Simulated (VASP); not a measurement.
Wanted: the native input for a VASP 6.6.1 run.

```yaml
Task: single point
Functional: PBEsol
Potentials_or_basis: VASP PAW PBE potentials, release 64 (H, Br)
Cutoff: 520 eV
k_mesh: 6 × 6 × 8
Occupations: gaussian, width 0.02 eV
Spin: no spin polarisation
Dipole_correction: no
Further_INCAR_settings: ALGO = Normal; EDIFF = 1e-07; NBANDS = 16
```

The structure of HBr lies in POSCAR:

```
HBr
1.0
    5.2825354471      0.0000000000      0.0000000000
    0.0000000000      5.2825354471      0.0000000000
    0.0000000000      0.0000000000      3.3443383765
H Br
2 2
Direct
    0.0000000000      0.0000000000      0.0000000000
    0.5000000000      0.5000000000      0.5000000000
    0.0000000000      0.0000000000      0.5000000000
    0.5000000000      0.5000000000      0.0000000000
```

This cell differs from its parent crystal: biaxial strain in the a-b plane: -3.0 %, then relaxed in part.

These files were run (other wordings do the same):

INCAR

```
SYSTEM = HBr
PREC = Accurate ; ENCUT = 520
EDIFF = 1E-7 ; ISMEAR = 0
SIGMA = 0.02 ; LREAL = .False.
LASPH = .True. ; NELM = 60
ALGO = Normal ; ISIF = 2
LWAVE = .False. ; LCHARG = .False.
GGA = PS ; NBANDS = 16
```

KPOINTS

```
regular mesh
0
Gamma
  6 6 8
  0 0 0
```

Potentials or basis: VASP PAW PBE potentials, release 64 (H, Br).

Command:

```console
$ cat potpaw_PBE.64/H/POTCAR potpaw_PBE.64/Br/POTCAR > POTCAR
$ mpirun -np 1 vasp_std > vasp.out
```

It gave:

```json
{
 "Pressure": "0.1 GPa",
 "Band gap on the k mesh": "1.28 eV"
}
```

Caveat: the cell differs from its parent crystal (biaxial strain in the a-b plane: -3.0 %, then relaxed in part); the PAW data sets were made with another functional, which shifts forces and pressure a little.

Wall time 25 s on 1 thread of Intel(R) Xeon(R) 6975P-C (Granite Rapids), with other jobs on the host, peak memory 0.23 GiB.
